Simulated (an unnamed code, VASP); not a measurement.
**One calculation of Si2C, two programs**

Contents of INCAR:

```
SYSTEM = Si2C
  ALGO = Normal
  EDIFF = 1E-6
  EDIFFG = -0.04
  ENCUT = 600
  GGA = PE
  IBRION = 2
  ISIF = 3
  ISMEAR = 0
  LASPH = .TRUE.
  LCHARG = .FALSE.
  LREAL = .FALSE.
  LWAVE = .FALSE.
  NELM = 60
  NSW = 90
  PREC = Accurate
  SIGMA = 0.1
```

File KPOINTS:

```
k-points
0
G
  6 6 2
  0 0 0
```

Contents of POSCAR:

```
Si2C
1.0
    3.6814050100      0.0000000000      0.0000000000
   -1.8407025000      3.1881902600      0.0000000000
    0.0000000000      0.0000000000      7.5236202100
Si C
4 2
Direct
    0.5000000000      0.0000000000      0.5000000000
    0.0000000000      0.5000000000      0.5000000000
    0.5000000000      0.5000000000      0.5000000000
    0.0000000000      0.0000000000      0.0000000000
    0.0000000000      0.0000000000      0.1832895100
    0.0000000000      0.0000000000      0.8167104900
```

Input for the unnamed code:

```yaml
crystal:
  lattice:
    - [3.68140501, 0.0, 0.0]
    - [-1.8407025, 3.18819026, 0.0]
    - [0.0, 0.0, 7.52362021]
  atoms:
    - { symbol: Si, position: [0.5, 0.0, 0.5] }
    - { symbol: Si, position: [0.0, 0.5, 0.5] }
    - { symbol: Si, position: [0.5, 0.5, 0.5] }
    - { symbol: Si, position: [0.0, 0.0, 0.0] }
    - { symbol: C, position: [0.0, 0.0, 0.18328951] }
    - { symbol: C, position: [0.0, 0.0, 0.81671049] }
basis:
  ecutwfc: 420
kpoints:
  mp_grid: { grid: [6, 6, 2] }
hamiltonian:
  xc: pbe
scf:
  occupations: { method: gaussian, width: 0.1 }
  lower_state_search: "off"
output:
  forces: true
  stress: true
  eigenvalues: true
relax:
  adjacent_minimum: "off"
  f_tol: 0.04
  max_steps: 70
  cell: { stress_tol: 0.4 }
```

Alike in both runs: task relaxation of cell and atoms; functional PBE; k mesh 6 × 6 × 2; occupations gaussian, width 0.1 eV; no spin polarisation.

|  | VASP | unnamed code |
| --- | --- | --- |
| version | VASP 6.6.1 | unnamed code |
| potentials or method | VASP PAW PBE potentials, release 64 (Si, C), cutoff 600 eV | scalar-relativistic, plane waves, PAW |
| valence electrons in the cell | 24 | 24 |

|  | VASP | unnamed code | unnamed code less VASP |
| --- | --- | --- | --- |
| gap on the k mesh at the Fermi level, each at its own relaxed structure (eV) | none | none | - |
| relaxed volume (Å³/atom) | 18.95 | 19.05 | +0.106 |
| relaxed cell length with the largest relative difference (Å) | 4.703 | 4.720 | +0.0170 |

A gap of «none» marks a metal or a gap that the smearing closes.

The k mesh is coarse, so the values compare programs but aren't converged. Noted on VASP's run: the volume moved by over 15 %.

How long it took:

|  | unnamed code | VASP |
| --- | --- | --- |
| wall time | 22 s | not given |
| run on | 1 thread | 1 core |
| processor | AMD EPYC 7B13 (Zen 3) | Intel Xeon 6975P-C (Granite Rapids) |
| launch command | `dft run input.yaml --threads 1 --pin off --max-ram 2560MiB --backend cpu --events-out ev --progress --plain --runs-dir out` | `mpirun -np 1 vasp_std > vasp.out` |

Each time is that of a single run on a host shared with other jobs, which can slow it. The unnamed code's time covers its whole relaxation, of 16 steps. The unnamed code was a development build.
